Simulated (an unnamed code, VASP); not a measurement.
**PbC2 in VASP and in the unnamed code**

```xyz
3
Lattice="-1.7928 1.7928 2.9678 1.7928 -1.7928 2.9678 1.7928 1.7928 -2.9678" Properties=species:S:1:pos:R:3 pbc="T T T"
Pb    0.0000    0.0000    0.0000
C     0.0000    0.0000    3.5489
C     0.0000    0.0000    2.3868
```

Alike in both runs: task relaxation of cell and atoms; functional LDA; k mesh 8 × 8 × 8; occupations gaussian, width 0.1 eV; no spin polarisation.

|  | VASP | unnamed code |
| --- | --- | --- |
| version | VASP 6.6.1 | unnamed code |
| potentials or method | VASP PAW LDA potentials, release 64 (Pb_d, C), cutoff 600 eV | scalar-relativistic, plane waves, PAW |
| valence electrons in the cell | 22 | 22 |

|  | VASP | unnamed code | unnamed code less VASP |
| --- | --- | --- | --- |
| gap on the k mesh at the Fermi level, each at its own relaxed structure (eV) | 1.53 | 1.56 | +0.026 |
| relaxed volume (Å³/atom) | 17.63 | 17.54 | -0.082 |
| relaxed cell length with the largest relative difference (Å) | 4.351 | 4.345 | -0.0062 |

LDA's correlation is that of Perdew and Zunger in VASP and of Perdew and Wang (1992) in the unnamed code.

Spin-orbit coupling is off throughout. Noted on VASP's run: the volume moved by over 15 %.
